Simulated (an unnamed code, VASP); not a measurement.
# ZnS: VASP beside the unnamed code

The input INCAR:

```
  ALGO = Normal
  EDIFF = 1E-7
  EDIFFG = -0.002
  ENCUT = 500
  GGA = CA
  GGA_COMPAT = F
  IBRION = 2
  ISIF = 3
  ISMEAR = 0
  LASPH = T
  LCHARG = F
  LREAL = F
  LWAVE = F
  NELM = 120
  NELMIN = 4
  NSW = 100
  PREC = Accurate
  SIGMA = 0.02
```

File KPOINTS:

```
k-points
0
Gamma
  8 8 8
```

The input POSCAR:

```
ZnS
1.0
    0.0000000000      2.7050000000      2.7050000000
    2.7050000000      0.0000000000      2.7050000000
    2.7050000000      2.7050000000      0.0000000000
Zn S
1 1
Direct
    0.0000000000      0.0000000000      0.0000000000
    0.2500000000      0.2500000000      0.2500000000
```

Input for the unnamed code:

```yaml
crystal:
  lattice:
    - [0.0, 2.705, 2.705]
    - [2.705, 0.0, 2.705]
    - [2.705, 2.705, 0.0]
  atoms:
    - { symbol: Zn, position: [0.0, 0.0, 0.0] }
    - { symbol: S, position: [0.25, 0.25, 0.25] }
basis:
  ecutwfc: 420
kpoints:
  mp_grid: { grid: [8, 8, 8] }
hamiltonian:
  xc: lda
  pseudopotentials: { kind: paw, paw: { folder: soft_1 } }
scf:
  occupations: { method: gaussian, width: 0.02 }
output:
  forces: true
  stress: true
  eigenvalues: true
  write_density: true
  write_potential: true
  elf: true
  volumetric_format: npy
relax:
  adjacent_minimum: "off"
  f_tol: 0.002
  max_steps: 80
  cell: { stress_tol: 0.02 }
```

Alike in both runs: task relaxation of cell and atoms; functional LDA; k mesh 8 × 8 × 8; occupations gaussian, width 0.02 eV; no spin polarisation.

|  | VASP | unnamed code |
| --- | --- | --- |
| version | VASP 6.6.1 | unnamed code |
| potentials or method | VASP PAW LDA potentials, release 64 (Zn, S) | scalar-relativistic, plane waves, PAW |
| plane-wave cutoff (eV) | 500 | 420 |
| valence electrons in the cell | 18 | 18 |

The unnamed code gave:

```
gap on the k mesh at the Fermi level, each at its own relaxed structure (eV)  : 2.12
relaxed volume (Å³/atom)                                                      : 18.57
relaxed length of the cell vector where the two differ most in proportion (Å) : 3.745
```

**Question.** Estimate VASP's values.

**Answer.** gap on the k mesh at the Fermi level, each at its own relaxed structure (eV): 2.15; relaxed volume (Å³/atom): 18.63; relaxed length of the cell vector where the two differ most in proportion (Å): 3.749.

The unnamed code warns that its potentials were made for another functional, while VASP's fit it. LDA's correlation is that of Perdew and Zunger in VASP and of Perdew and Wang (1992) in the unnamed code.

Time and hardware:

- unnamed code: 5.5 s of wall time on 4 threads of an Intel Xeon Platinum 8488C (Sapphire Rapids), started by `dft run input.yaml --threads 4 --pin off --max-ram 10240MiB --backend cpu --events-out ev --progress --plain --runs-dir out`.

Each run was timed once on a host shared with other jobs, which can slow it. The unnamed code's time covers its whole relaxation, of 5 steps. The unnamed code was a development build. These times show the scale of the cost.
